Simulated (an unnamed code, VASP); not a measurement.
# SnO2: VASP beside the unnamed code

```
Sn O
1.0
     3.23058    0.00000    0.00000
    -1.61529    2.79776    0.00000
     0.00000    0.00000   10.79056
Sn O
2 4
Cartesian
  0.0000 0.0000 5.3953
  0.0000 0.0000 0.0000
  1.6153 0.9326 4.3795
  1.6153 0.9326 1.0158
  0.0000 1.8652 6.4111
  0.0000 1.8652 9.7748
```

Alike in both runs: task single point; functional r2SCAN; k mesh 3 × 3 × 1; no spin polarisation.

|  | VASP | unnamed code |
| --- | --- | --- |
| version | VASP 6.6.1 | unnamed code |
| potentials or method | VASP PAW PBE potentials, release 64 (Sn_d, O), cutoff 520 eV | plane waves, PAW |
| occupations | gaussian, width 0.01 eV | fixed |
| valence electrons in the cell | 52 | 52 |

```csv
,VASP,unnamed code,unnamed code less VASP
pressure (GPa),-5.0,-5.9,-0.83
"traceless stress, the component that is largest in VASP (GPa)",1.25,1.72,+0.475
rms of the force components (eV/Å),0.286,0.323,+0.0369
```

VASP's potentials were made for PBE, not for r2SCAN. Atom by atom the forces differ by 0.037 eV/Å (rms over components).

The k mesh is coarse, so the values compare programs but aren't converged.
